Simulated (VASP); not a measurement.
# AlN (Imm2) in VASP: a series of runs

AlN is run at these levels: LDA; tasks: single point.

Program: VASP 6.6.1. These are calculated values, not measurements. Logs are shortened: lines on timing, memory, paths and dates and some standing lists are left out, and cuts for length are marked.

### Step 1. The cell of the first run

The typed cell holds 4 atoms: a = 3.066 Å, b = 4.336 Å, c = 3.073 Å, α = 90.00°, β = 90.00°, γ = 90.00°.

### Step 2. Single point, LDA

INCAR

```
SYSTEM = AlN
PREC = Accurate
ENCUT = 600
EDIFF = 1E-6
ISMEAR = 0
SIGMA = 0.02
LREAL = .FALSE.
LASPH = .TRUE.
NELM = 120
ALGO = Normal
ISIF = 2
LWAVE = .FALSE.
LCHARG = .TRUE.
LELF = .TRUE.
LVHAR = .TRUE.
NBANDS = 16
GGA_COMPAT = .FALSE.
```

KPOINTS

```
Automatic mesh
0
G
  8 6 8
  0 0 0
```

POSCAR

```
AlN
1.0
    3.0657519050      0.0000000000      0.0000000000
    0.0000000000      4.3356279229      0.0000000000
    0.0000000000      0.0000000000      3.0729148422
Al N
2 2
Direct
    0.0000000000      0.0001680876      0.0000000000
    0.5000000000      0.5001680876      0.5000000000
    0.0000000000      0.2498319124      0.5000000000
    0.5000000000      0.7498319124      0.0000000000
```

Potentials or basis: VASP PAW LDA potentials, release 64 (Al, N).

Command:

```
> cat potpaw_LDA.64/Al/POTCAR potpaw_LDA.64/N/POTCAR > POTCAR
> mpirun -np 1 vasp_std > vasp.out
```

OUTCAR:

```text
SYSTEM = AlN
   PREC = Accurate
   ENCUT = 600
   EDIFF = 1E-6
   ISMEAR = 0
   LREAL = .FALSE.
   LASPH = .TRUE.
   NELM = 120
   ISIF = 2

 ion  position               nearest neighbor table
   1  0.000  0.000  0.000-   4 1.88   4 1.88   3 1.88   3 1.88   2 3.07   2 3.07   2 3.07   2 3.07
                             2 3.07   2 3.07   2 3.07   2 3.07
   2  0.500  0.500  0.500-   3 1.88   3 1.88   4 1.88   4 1.88   1 3.07   1 3.07   1 3.07   1 3.07
                             1 3.07   1 3.07   1 3.07   1 3.07
   3  0.000  0.250  0.500-   2 1.88   2 1.88   1 1.88   1 1.88
   4  0.500  0.750  0.000-   1 1.88   1 1.88   2 1.88   2 1.88

  LATTYP: Found a simple orthorhombic cell.
 ALAT       =     3.0657519050
 B/A-ratio  =     1.0023364373
 C/A-ratio  =     1.4142135624

  Lattice vectors:

 A1 = (  -3.0657519050,   0.0000000000,   0.0000000000)
 A2 = (   0.0000000000,   0.0000000000,   3.0729148422)
 A3 = (   0.0000000000,   4.3356279229,   0.0000000000)

Analysis of symmetry for initial positions (statically):
=====================================================================
 Subroutine PRICEL returns following result:

  LATTYP: Found a body centered orthorhombic cell.
 ALAT       =     3.0657519050
 B/A-ratio  =     1.0023364373
 C/A-ratio  =     1.4142135624

  Lattice vectors:

 A1 = (   1.5328759525,   2.1678139615,   1.5364574211)
 A2 = (  -1.5328759525,   2.1678139614,  -1.5364574211)
 A3 = (  -1.5328759525,  -2.1678139615,   1.5364574211)

   2 primitive cells build up your supercell.

 Routine SETGRP: Setting up the symmetry group for a
 simple orthorhombic supercell.

 Subroutine GETGRP returns: Found  4 space group operations
 (whereof  4 operations were pure point group operations)
 out of a pool of  8 trial point group operations.

The static configuration has the point symmetry C_2v.

Analysis of symmetry for dynamics (positions and initial velocities):
=====================================================================
 Subroutine PRICEL returns following result:

  LATTYP: Found a body centered orthorhombic cell.
 ALAT       =     3.0657519050
 B/A-ratio  =     1.0023364373
 C/A-ratio  =     1.4142135624

  Lattice vectors:

 A1 = (   1.5328759525,   2.1678139615,   1.5364574211)
 A2 = (  -1.5328759525,   2.1678139614,  -1.5364574211)
 A3 = (  -1.5328759525,  -2.1678139615,   1.5364574211)

   2 primitive cells build up your supercell.

 Routine SETGRP: Setting up the symmetry group for a
 simple orthorhombic supercell.

 Subroutine GETGRP returns: Found  4 space group operations
 (whereof  4 operations were pure point group operations)
 out of a pool of  8 trial point group operations.

The dynamic configuration has the point symmetry C_2v.

 Subroutine INISYM returns: Found  4 space group operations
 (whereof  4 operations are pure point group operations),
 and found     2 'primitive' translations

----------------------------------------------------------------------------------------

                                     Primitive cell

  volume of cell :      20.4225

  direct lattice vectors                    reciprocal lattice vectors
     1.532875952  2.167813961  1.536457421    -0.000000000  0.230647098  0.325423922
    -1.532875952  2.167813961 -1.536457421    -0.326184255  0.230647098 -0.000000000
    -1.532875953 -2.167813961  1.536457421    -0.326184255 -0.000000000  0.325423922

  length of vectors
     3.067544207  3.067544207  3.067544207     0.398871926  0.399492493  0.460756874

  position of ions in fractional coordinates (direct lattice)
     0.000168088  0.000168088  1.000000000
     0.749831912  0.249831912  0.500000000

  ion indices of the primitive-cell ions
   primitive index   ion index
                 1           1
                 2           3

----------------------------------------------------------------------------------------

 KPOINTS: Automatic mesh

Automatic generation of k-mesh.
 Grid dimensions read from file:
 generate k-points for:    8    6    8

 Generating k-lattice:

  Cartesian coordinates                     Fractional coordinates (reciprocal lattice)
     0.040773032  0.000000000  0.000000000     0.125000000  0.000000000  0.000000000
     0.000000000  0.038441183  0.000000000     0.000000000  0.166666667  0.000000000
     0.000000000  0.000000000  0.040677990     0.000000000  0.000000000  0.125000000

  Length of vectors
     0.040773032  0.038441183  0.040677990

  Shift w.r.t. Gamma in fractional coordinates (k-lattice)
     0.000000000  0.000000000  0.000000000

 Subroutine IBZKPT returns following result:
 ===========================================

 Found    100 irreducible k-points:

 Following reciprocal coordinates:
            Coordinates               Weight
  0.000000  0.000000  0.000000      1.000000
  0.125000  0.000000  0.000000      2.000000
  0.250000  0.000000  0.000000      2.000000
  0.375000  0.000000  0.000000      2.000000
  0.500000  0.000000  0.000000      1.000000
  0.000000  0.166667  0.000000      2.000000
[... 16 lines left out ...]
  0.250000  0.000000  0.125000      4.000000
  0.375000  0.000000  0.125000      4.000000
 [... further k-points ...]
   k-points           NKPTS =    100   k-points in BZ     NKDIM =    100   number of bands    NBANDS=     16
   number of dos      NEDOS =    301   number of ions     NIONS =      4
   total plane-waves  NPLWV =  24192
   dimension x,y,z NGX =    24 NGY =   36 NGZ =   28
   dimension x,y,z NGXF=    48 NGYF=   72 NGZF=   56
   ions per type =               2   2
   NGX,Y,Z   is equivalent  to a cutoff of  13.01, 13.80, 15.15 a.u.
   NGXF,Y,Z  is equivalent  to a cutoff of  26.03, 27.61, 30.30 a.u.
 SYSTEM =  AlN
   PREC   = accura    normal or accurate (medium, high low for compatibility)
   ISTART =      0    job   : 0-new  1-cont  2-samecut
   ICHARG =      2    charge: 1-file 2-atom 10-const
   ISPIN  =      1    spin polarized calculation?
   LNONCOLLINEAR =      F non collinear calculations
   LSORBIT =      F    spin-orbit coupling
   LASPH  =      T    aspherical Exc in radial PAW
   ENCUT  =  600.0 eV  44.10 Ry    6.64 a.u.   6.12  8.66  6.14*2*pi/ulx,y,z
   NELM   =    120;   NELMIN=  2; NELMDL= -5     # of ELM steps
   EDIFF  = 0.1E-05   stopping-criterion for ELM
   LREAL  =      F    real-space projection
   EDIFFG = 0.1E-04   stopping-criterion for IOM
   NSW    =      0    number of steps for IOM
   IBRION =     -1    ionic relax: 0-MD 1-quasi-New 2-CG
   NFREE  =      0    steps in history (QN), initial steepest desc. (CG)
   ISIF   =      2    stress and relaxation
   ISYM   =      2    0-nonsym 1-usesym 2-fastsym
   POTIM  = 0.5000    time-step for ionic-motion
   TEBEG  =    0.0;   TEEND  =   0.0 temperature during run
   PSTRESS=    0.0 pullay stress
   NELECT =      16.0000    total number of electrons
   NUPDOWN=      -1.0000    fix difference up-down
   EMIN   =  10.00;   EMAX   =-10.00  energy-range for DOS
   EFERMI =   0.00;   METHOD = LEGACY
   ISMEAR =     0;   SIGMA  =   0.02  broadening in eV -4-tet -1-fermi 0-gaus
   EFERMI_NEDOS =   21; number of points for ismear=-14 and -15
   IALGO  =     38    algorithm
   IMIX   =      4    mixing-type and parameters
     AMIX     =   0.40;   BMIX     =  1.00
     AMIX_MAG =   1.60;   BMIX_MAG =  1.00
  volume/ion in A,a.u.               =      10.21        68.91
  Fermi-wavevector in a.u.,A,eV,Ry     =   1.197848  2.263604 19.522175  1.434839
  Thomas-Fermi vector in A             =   2.333752
   LORBIT       =      0    0 simple, 1 ext, 2 COOP (PROOUT), +10 PAW based schemes
   GGA     = CA    functional components
   LHFCALC =     F    Hartree Fock is set to
   AEXX    =    0.0000 exact exchange contribution
   IVDW    =     0    specifies the selected vdW correction
   LEPSILON=     F    determine dielectric tensor
   LRPA    =     F    only Hartree local field effects (RPA)
 non-spin polarized calculation
 Gauss-broadening in eV      SIGMA  =   0.02
  energy-cutoff  :      600.00
  volume of cell :       40.85
 maximum number of plane-waves:      1400
   NGX = 13   NGY = 17   NGZ = 13

 number of electron      15.9999998 magnetization

 Free energy of the ion-electron system (eV)
  ---------------------------------------------------
  ext. energy  EPLUGINS =         0.00000000
  ---------------------------------------------------
  free energy    TOTEN  =       -32.75132037 eV

  energy without entropy =      -32.75132037  energy(sigma->0) =      -32.75132037

 E-fermi :   6.0826     XC(G=0): -11.3536

 val. band max:        5.9075729339   @ k =   0.0000   0.0000   0.0000
 cond. band min:       9.1261990359   @ k =   0.0000   0.0000   0.0000
 fundamental gap:      3.2186261021
 Fermi energy:         6.0826119844

 k-point     1 :       0.0000    0.0000    0.0000
  band No.  band energies     occupation
      1      -9.0424      2.00000
      2      -6.1779      2.00000
      3       0.8892      2.00000
      4       4.0605      2.00000
      5       4.0952      2.00000
      6       5.8866      2.00000
[... 8 lines left out ...]
     15      19.9341      0.00000
     16      21.6294      0.00000

 k-point     2 :       0.1250    0.0000    0.0000
  band No.  band energies     occupation
      1      -8.8826      2.00000
      2      -6.1645      2.00000
      3       1.0646      2.00000
      4       3.3761      2.00000
      5       4.1699      2.00000
      6       5.1324      2.00000
[... 8 lines left out ...]
     15      19.6752      0.00000
     16      21.1319      0.00000

 k-point     3 :       0.2500    0.0000    0.0000
  band No.  band energies     occupation
      1      -8.4256      2.00000
      2      -6.1940      2.00000
      3       1.5590      2.00000
      4       2.1670      2.00000
      5       3.6702      2.00000
      6       4.4757      2.00000
[... 8 lines left out ...]
     15      19.0494      0.00000
     16      20.0404      0.00000
[... 362 lines left out ...]
 k-point    23 :       0.2500    0.0000    0.1250
  band No.  band energies     occupation
      1      -8.2776      2.00000
      2      -6.1598      2.00000
      3       1.7155      2.00000
      4       2.2836      2.00000
      5       3.5653      2.00000
      6       3.8520      2.00000
[... 8 lines left out ...]
     15      18.8907      0.00000
     16      19.2360      0.00000

 k-point    24 :       0.3750    0.0000    0.1250
  band No.  band energies     occupation
      1      -7.6167      2.00000
      2      -6.3759      2.00000
      3       1.4549      2.00000
      4       2.3052      2.00000
      5       2.5332      2.00000
      6       4.3736      2.00000
[... 8 lines left out ...]
     15      19.0776      0.00000
     16      19.1409      0.00000

 [... further k-points ...]

------------------------ aborting loop because EDIFF is reached ----------------------------------------

  FORCE on cell =-STRESS in cart. coord.  units (eV):
  Direction    XX          YY          ZZ          XY          YZ          ZX
  --------------------------------------------------------------------------------------
  -------------------------------------------------------------------------------------
  Total        0.3578462      0.2830803      0.1317356      0.0000000      0.0000000      0.0000000
  in kB       14.0367788     11.1040329      5.1674259      0.0000000      0.0000000      0.0000000
  external PRESSURE =      10.1027459 kB  Pullay stress =       0.0000000 kB

 VOLUME and BASIS-vectors are now :
 -----------------------------------------------------------------------------
  energy-cutoff  :      600.00
  volume of cell :       40.85
      direct lattice vectors                 reciprocal lattice vectors
     3.065751905  0.000000000  0.000000000     0.326184255  0.000000000  0.000000000
     0.000000000  4.335627923  0.000000000     0.000000000  0.230647098  0.000000000
     0.000000000  0.000000000  3.072914842     0.000000000  0.000000000  0.325423922

 POSITION                                       TOTAL-FORCE (eV/Angst)
 -----------------------------------------------------------------------------------
      0.00000      0.00073      0.00000         0.000000      0.000598      0.000000
      1.53288      2.16854      1.53646         0.000000      0.000598      0.000000
      0.00000      1.08318      1.53646         0.000000     -0.000598     -0.000000
      1.53288      3.25099      0.00000         0.000000     -0.000598     -0.000000
 -----------------------------------------------------------------------------------
    total drift:                                0.000000      0.000036     -0.000000

  FREE ENERGIE OF THE ION-ELECTRON SYSTEM (eV)
  ---------------------------------------------------
  free  energy   TOTEN  =       -32.7513203660 eV

  energy  without entropy=      -32.7513203660  energy(sigma->0) =      -32.75132037
```

It took 41 s on 1 thread of Intel Xeon (Emerald Rapids), shared host; peak memory 0.18 GiB.

Results:

```yaml
Free_energy: -32.7513 eV
Pressure: 1.0 GPa
Band_gap_on_the_k_mesh: 3.22 eV
```

A k mesh can miss the band edges.

[end of part 1 of 2]
